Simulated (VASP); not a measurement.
## NaTi2N3: single point with PBEsol

The system is NaTi2N3.

```
Na Ti N
1.0
     3.00813    0.00000    0.00000
    -1.50407    2.60512    0.00000
     0.00000    0.00000    8.00060
Na Ti N
1 2 3
Cartesian
  0.0000 0.0000 0.0000
  0.0000 1.7367 5.3109
  1.5041 0.8684 2.6897
  0.0000 1.7367 1.7506
  1.5041 0.8684 6.2500
  0.0000 0.0000 4.0003
```

```
Program                : VASP 6.6.1
Task                   : single point
Functional             : PBEsol
Potentials or basis    : VASP PAW PBE potentials, release 64 (Na_pv, Ti_sv, N)
Cutoff                 : 520 eV
k mesh                 : 9 × 9 × 4
Occupations            : fermi-dirac, width 0.03 eV
Spin                   : no spin polarisation
Dipole correction      : no
Further INCAR settings : ALGO = Normal; EDIFF = 1e-06; NBANDS = 32
```

* Pressure: 0.4 GPa
* Largest force: 0.030 eV/Å
* Band gap on the k mesh: 1.09 eV (least direct gap 1.38 eV)

Forces in eV/Å, atoms in the order of the input:
```
Na   0.000  0.000  0.000
Ti   0.000  0.000 -0.022
Ti   0.000  0.000  0.022
N    0.000  0.000 -0.030
N    0.000  0.000  0.030
N    0.000  0.000  0.000
```

Levels at points of the mesh, in eV from the valence-band top:
| k point | band 21 | band 22 | band 23 | band 24 | band 25 | band 26 |
| --- | --- | --- | --- | --- | --- | --- |
| (0.00, 0.00, 0.00) | -0.62 | 0.00 | 0.00 | 1.38 | 1.38 | 2.10 |
| (0.00, 0.00, 0.50) | -1.31 | -0.02 | -0.02 | 1.39 | 1.39 | 2.18 |

Run time: 2.9 min on 1 thread of Oxide Virtual Turin-like Processor, with other jobs on the host, peak memory 0.19 GiB.

Caveat: the PAW data sets were made with another functional, which shifts forces and pressure a little. A k mesh can miss the band edges.
